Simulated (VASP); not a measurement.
A run of VASP 6.6.1 is set up as follows.

Contents of INCAR:

```
SYSTEM = TaAs3
ALGO = Normal ; EDIFF = 1E-6
EDIFFG = -0.04 ; ENCUT = 600
GGA = PE ; IBRION = 2
ISIF = 3 ; ISMEAR = 0
LASPH = .True. ; LCHARG = .False.
LREAL = .False. ; LWAVE = .False.
NELM = 80 ; NSW = 90
PREC = Accurate ; SIGMA = 0.1
```

The input KPOINTS:

```
k-points
0
Gamma
  3 3 3
  0 0 0
```

File POSCAR:

```
TaAs3
1.0
    3.7010131965      2.1367809653      3.4759809020
   -3.7010131965      2.1367809653      3.4759809020
    0.0000000000     -4.2735619305      3.4759809020
Ta As
2 6
Direct
    0.2690000000      0.2690000000      0.2690000000
    0.7310000000      0.7310000000      0.7310000000
    0.7970000000      0.2520000000      0.7970000000
    0.7970000000      0.7970000000      0.2520000000
    0.2520000000      0.7970000000      0.7970000000
    0.2030000000      0.7480000000      0.2030000000
    0.7480000000      0.2030000000      0.2030000000
    0.2030000000      0.2030000000      0.7480000000
```

Potentials or basis: VASP PAW PBE potentials, release 64 (Ta_pv, As).

Run with:

```sh
$ cat potpaw_PBE.64/Ta_pv/POTCAR potpaw_PBE.64/As/POTCAR > POTCAR
$ mpirun -np 1 vasp_std > vasp.out
```

(1) Estimate the relaxed cell.

(2) Predict the band gap on the k mesh.

(3) Predict the relaxed volume.

(4) What does it give for the space group after relaxing (to 0.1 Å)?

## Answers

(1) a = 5.339 Å, b = 5.339 Å, c = 5.339 Å, α = 94.98°, β = 94.98°, γ = 94.98°.

(2) zero (bands 26 and 27 overlap by 0.75 eV).

(3) 18.79 Å³/atom.

(4) R-3m (No. 166).

Caveat: the k points lie up to 0.40 Å⁻¹ apart in the final cell, too coarse for converged energies and pressures of a metal; spin-orbit coupling is left out, which moves the levels of the heavy elements.

The PBE cell relaxation behind this (8 atoms in its input) needed 18 min (wall time) on one MPI rank of Intel Xeon 6975P-C (Granite Rapids). The host was shared with other jobs.
